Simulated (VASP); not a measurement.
Input of a VASP 6.6.1 run:

Contents of INCAR:

```
SYSTEM = CaGe4N
  PREC = Accurate
  ENCUT = 520
  EDIFF = 1E-6
  ISMEAR = 0
  SIGMA = 0.1
  LREAL = .FALSE.
  LASPH = .TRUE.
  NELM = 60
  ALGO = Normal
  ISIF = 2
  LWAVE = .FALSE.
  LCHARG = .FALSE.
  GGA = PE
  NBANDS = 44
```

File KPOINTS:

```
Automatic mesh
0
G
  6 6 2
  0 0 0
```

File POSCAR:

```
CaGe4N
1.0
    5.2360466385      0.0000000000      0.0000000000
   -2.6180233193      4.5345494044      0.0000000000
    0.0000000000      0.0000000000      4.9102624219
Ca Ge N
1 4 1
Direct
    0.0000000000      0.0000000000      0.0000000000
    0.3333333333      0.6666666667      0.0000000000
    0.6666666667      0.3333333333      0.0000000000
    0.3333333333      0.6666666667      0.5000000000
    0.6666666667      0.3333333333      0.5000000000
    0.0000000000      0.0000000000      0.5000000000
```

Potentials or basis: VASP PAW PBE potentials, release 64 (Ca_sv, Ge_d, N).

Command:

```bash
$ cat potpaw_PBE.64/Ca_sv/POTCAR potpaw_PBE.64/Ge_d/POTCAR potpaw_PBE.64/N/POTCAR > POTCAR
$ mpirun -np 1 vasp_std > vasp.out
```

(1) Estimate the band gap on the k mesh.

(2) Estimate the pressure.

Answers

(1) zero (an odd number of electrons rules out a gap without spin polarisation).

(2) 0.2 GPa.

Caveat: the k points lie up to 0.64 Å⁻¹ apart, too coarse for converged energies and pressures of a metal; an odd number of electrons without spin polarisation forces a metal; a magnetic or distorted state may lie lower.

Time and hardware: the PBE single point behind this (6 atoms in its input) needed 2.1 min of wall time on one MPI rank of virtual AMD Turin. The host was shared, so the time is rough.
